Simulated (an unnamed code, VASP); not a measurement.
## One calculation of Ga2Cu, two programs

```
Ga Cu
1.0
     2.83000    0.00000    0.00000
     0.00000    2.83000    0.00000
     0.00000    0.00000    5.95578
Ga Cu
2 1
Direct
  0.50000 0.50000 0.29500
  0.50000 0.50000 0.70500
  0.00000 0.00000 0.00000
```

Change from the starting cell: zz strain of +2 %.

Alike in both runs: task single point; functional PBEsol; k mesh 14 × 14 × 7; occupations fermi-dirac, width 0.08 eV; no spin polarisation.

|  | VASP | unnamed code |
| --- | --- | --- |
| version | VASP 6.6.1 | unnamed code |
| potentials or method | VASP PAW PBE potentials, release 64 (Ga_d, Cu), cutoff 520 eV | all-electron LAPW, scalar-relativistic |

```csv
,VASP,unnamed code,unnamed code less VASP
pressure (GPa),-5.1,-5.3,-0.24
"traceless stress, the component that is largest in VASP (GPa)",0.28,0.15,-0.125
rms of the force components (eV/Å),0.399,0.407,+0.0084
```

VASP's potentials were made for PBE, not for PBEsol. Atom by atom the forces differ by 0.008 eV/Å (rms over components). The unnamed code ran all-electron here, and VASP with PAW potentials.

Cost of the runs:

- unnamed code: 93 s of wall time on 1 thread of an Arm Neoverse V2, started by `dft run input.yaml --threads 1 --pin off --max-ram 4096MiB --backend cpu --events-out ev --progress --plain --runs-dir out`.

Each time is that of a single run on a host shared with other jobs, which can slow it. A time includes anything else that the run computed. The unnamed code was a development build.
